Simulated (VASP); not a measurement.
NbC (Niobocarbide):

```
CELL_PARAMETERS angstrom
0.00000 2.23455 2.23455
2.23455 0.00000 2.23455
2.23455 2.23455 0.00000
ATOMIC_POSITIONS crystal
Nb 0.00000 0.00000 0.00000
C 0.50000 0.50000 0.50000
```

Base run:

| Property | Result |
| --- | --- |
| Program | VASP 6.6.1 |
| Functional | BLYP |
| Potentials or basis | VASP PAW PBE potentials, release 64 (Nb_sv, C) |
| Cutoff | 600 eV |
| k mesh | 10 × 10 × 10 |
| Occupations | fermi-dirac, width 0.05 eV |
| Spin | no spin polarisation |

Its results: pressure 13.9 GPa.

Problem. After a change of settings the same cell gave: pressure 5.2 GPa. Which change was it?
A. functional from BLYP to revPBE
B. functional from BLYP to PBEsol; k mesh from 10 × 10 × 10 to 8 × 8 × 8
C. functional from BLYP to PBE
D. functional from BLYP to LDA; potentials or basis from VASP PAW PBE potentials, release 64 (Nb_sv, C) to VASP PAW LDA potentials, release 64 (Nb_sv, C)

Solution. A.

Caveats: the PAW data sets were made with another functional, which shifts forces and pressure a little.

Run times: 11 timed runs behind this (inputs of 2 atoms) took 10 to 36 s of wall time each (median 12 s), on one MPI rank of Intel Xeon 6975P-C (Granite Rapids) or Intel Xeon Platinum 8259CL (Skylake/Cascade Lake). The hosts were shared, so the times are rough.
